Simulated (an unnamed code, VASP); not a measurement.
# One calculation of H3CCl, two programs

```
C Cl H
1.0
     8.71713    0.00000    0.00000
     0.00000    8.71713    0.00000
     0.00000    0.00000    8.71713
C Cl H
8 8 24
Direct
  0.17040 0.36661 0.77536
  0.91421 0.07811 0.48835
  0.98369 0.43160 0.18186
  0.57788 0.85846 0.96162
  0.44348 0.15963 0.29170
  0.53750 0.57637 0.43005
  0.98901 0.86538 0.00549
  0.75272 0.46114 0.77591
  0.35746 0.39570 0.85585
  0.04150 0.97534 0.61177
  0.98022 0.52609 0.36448
  0.61654 0.85363 0.75974
  0.44148 0.98147 0.39486
  0.47766 0.55277 0.23494
  0.15219 0.97711 0.05993
  0.75716 0.27084 0.85314
  0.15350 0.45008 0.68253
  0.16390 0.24906 0.73225
  0.08533 0.38354 0.86646
  0.90179 0.19541 0.53217
  0.96470 0.07936 0.37328
  0.80233 0.02016 0.48848
  0.08203 0.35329 0.17841
  0.87591 0.36853 0.16617
  0.99578 0.51995 0.09339
  0.63430 0.95935 0.00986
  0.45366 0.86508 0.97839
  0.62290 0.75351 0.01450
  0.32722 0.18289 0.24768
  0.47907 0.25070 0.37028
  0.52500 0.15009 0.19576
  0.44668 0.63606 0.49304
  0.55718 0.46213 0.47904
  0.64423 0.64338 0.43187
  0.91521 0.93578 0.93274
  0.02978 0.76611 0.94007
  0.92949 0.82859 0.10967
  0.78400 0.54238 0.86672
  0.83430 0.46786 0.68056
  0.63616 0.48408 0.73657
```

Alike in both runs: functional PBE; k mesh 1 × 1 × 1; occupations fermi-dirac, width 0.02 eV; no spin polarisation.

The unnamed code relaxed the structure, and its values are those at the end. VASP's run is a single point on that final structure, the one shown.

|  | VASP | unnamed code |
| --- | --- | --- |
| version | VASP 6.6.1 | unnamed code |
| potentials or method | VASP PAW PBE potentials, release 64 (C, Cl, H) | scalar-relativistic, plane waves, PAW |
| plane-wave cutoff (eV) | 520 | 420 |
| valence electrons in the cell | 112 | 112 |

VASP gave:

- gap on the k mesh at the Fermi level (eV): 5.43
- rms of the force components (eV/Å): 0.066

Task: Which values does the unnamed code return?

Result: gap on the k mesh at the Fermi level (eV): 5.41; rms of the force components (eV/Å): 0.072.

With one functional, cell and mesh, what is left measures potentials, basis and numerics. The unnamed code's warnings: xc potential rough in thin density.

Cost of the runs:

|  | unnamed code | VASP |
| --- | --- | --- |
| wall time | 42 s | not given |
| run on | 1 thread | 1 core |
| processor | Intel Xeon Platinum 8259CL (Skylake/Cascade Lake) | Intel Xeon Platinum 8259CL (Skylake/Cascade Lake) |
| launch command | `dft run input.yaml --threads 1 --pin off --max-ram 3072MiB --backend cpu --events-out ev --progress --plain --runs-dir out` | `mpirun -np 1 vasp_gam > vasp.out` |

Each time is that of a single run on a host shared with other jobs, which can slow it. The unnamed code's time covers its whole relaxation, of 6 steps. The unnamed code was a development build. These times show the scale of the cost.
